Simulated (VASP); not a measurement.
Write the native input for VASP 6.6.1 that does the following.

```
Task                   : single point
Functional             : PBE
Potentials or basis    : VASP PAW PBE potentials, release 64 (Co, O)
Cutoff                 : 520 eV
k mesh                 : 12 × 12 × 12
Occupations            : gaussian, width 0.02 eV
Spin                   : no spin polarisation
Hubbard terms          : Co d U = 3.32 eV
Dipole correction      : no
Further INCAR settings : ALGO = Normal; EDIFF = 1e-06; NBANDS = 14
```

The structure of CoO lies in POSCAR:

```
CoO
1.0
   -1.5935366439      1.5935366439      2.2267769765
    1.5935366439     -1.5935366439      2.2267769765
    1.5935366439      1.5935366439     -2.2267769765
Co O
1 1
Direct
    0.0000000000      0.0000000000      0.0000000000
    0.5000000000      0.5000000000      0.0000000000
```

These files were run (other wordings do the same):

INCAR

```
PREC     = Accurate       # precision mode
ENCUT    = 520            # plane-wave cutoff, eV
EDIFF    = 1E-6           # SCF threshold, eV
ISMEAR   = 0              # smearing method
SIGMA    = 0.02           # smearing width, eV
LREAL    = False          # projectors in reciprocal space
LASPH    = True           # aspherical terms in the spheres
NELM     = 150            # most SCF steps
ALGO     = Normal         # electronic algorithm
ISIF     = 2              # what is computed and relaxed
LWAVE    = False          # write WAVECAR
LCHARG   = True           # write CHGCAR
LMAXMIX  = 4              # l up to which the mixer works
LDAU     = True           # DFT+U
LDAUTYPE = 2            
LDAUL    = 2 -1           # shell
LDAUU    = 3.32 0         # U, eV
LDAUJ    = 0 0          
LDAUPRINT= 1            
GGA      = PE             # functional
LELF     = True           # ELF
LVHAR    = True         
NBANDS   = 14             # bands
```

KPOINTS

```
Automatic mesh
0
Gamma
  12 12 12
```

Potentials or basis: VASP PAW PBE potentials, release 64 (Co, O).

Launch:

```bash
$ cat potpaw_PBE.64/Co/POTCAR potpaw_PBE.64/O/POTCAR > POTCAR
$ mpirun -np 1 vasp_std > vasp.out
```

Results of the run:

```json
{"Pressure": "-32.2 GPa", "Band gap on the k mesh": "zero (an odd number of electrons rules out a gap without spin polarisation)"}
```

Caveat: the cell stands under tension; an odd number of electrons without spin polarisation forces a metal; a magnetic or distorted state may lie lower; the run has no spin polarisation; U without spin polarisation on a metal has little footing.

It took 20 s on 1 thread of Intel(R) Xeon(R) 6975P-C (Granite Rapids) (shared host), peak memory 0.18 GiB.
